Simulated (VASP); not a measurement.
Here is a VASP 6.6.1 calculation.

Contents of INCAR:

```
SYSTEM = LiNbO3
PREC = Accurate
ENCUT = 600
EDIFF = 1E-6
ISMEAR = -1
SIGMA = 0.02
LREAL = .FALSE.
LASPH = .TRUE.
NELM = 80
ALGO = Normal
ISIF = 3
LWAVE = .FALSE.
LCHARG = .FALSE.
GGA = PS
IBRION = 2
NSW = 80
EDIFFG = -0.005
```

The input KPOINTS:

```
Automatic mesh
0
G
  6 6 6
  0 0 0
```

File POSCAR:

```
LiNbO3
1.0
    2.5947508721      1.4980801145      4.6714923542
   -2.5947508721      1.4980801145      4.6714923542
    0.0000000000     -2.9961602290      4.6714923542
Li Nb O
2 2 6
Direct
    0.2816005399      0.2816005399      0.2816005399
    0.7816005399      0.7816005399      0.7816005399
    0.0004548821      0.0004548821      0.0004548821
    0.5004548821      0.5004548821      0.5004548821
    0.1104435796      0.3581703349      0.7211456635
    0.7211456635      0.1104435796      0.3581703349
    0.3581703349      0.7211456635      0.1104435796
    0.2211456635      0.8581703349      0.6104435796
    0.8581703349      0.6104435796      0.2211456635
    0.6104435796      0.2211456635      0.8581703349
```

Potentials or basis: VASP PAW PBE potentials, release 64 (Li_sv, Nb_sv, O).

The run is started by

```console
$ cat potpaw_PBE.64/Li_sv/POTCAR potpaw_PBE.64/Nb_sv/POTCAR potpaw_PBE.64/O/POTCAR > POTCAR
$ mpirun -np 1 vasp_std > vasp.out
```

(1) Predict the space group after relaxing (to 0.1 Å).

(2) What does it give for the relaxed cell?

(3) Estimate the relaxed volume.

(4) Estimate the band gap on the k mesh.

## Answers

(1) R3c (No. 161).

(2) a = 5.472 Å, b = 5.472 Å, c = 5.472 Å, α = 55.89°, β = 55.89°, γ = 55.89°.

(3) 10.48 Å³/atom.

(4) 3.49 eV (least direct gap 3.51 eV).

Caveat: the cutoff is under 1.25 times the usual one of these potentials, so pressure, stress and relaxed cells hold a basis-set (Pulay) error; the PAW data sets were made with another functional, which shifts forces and pressure a little.

The PBEsol cell relaxation behind this (10 atoms in its input) needed 47 min of wall time on one MPI rank of Intel Xeon Platinum 8259CL (Skylake/Cascade Lake). The host was shared with other jobs.
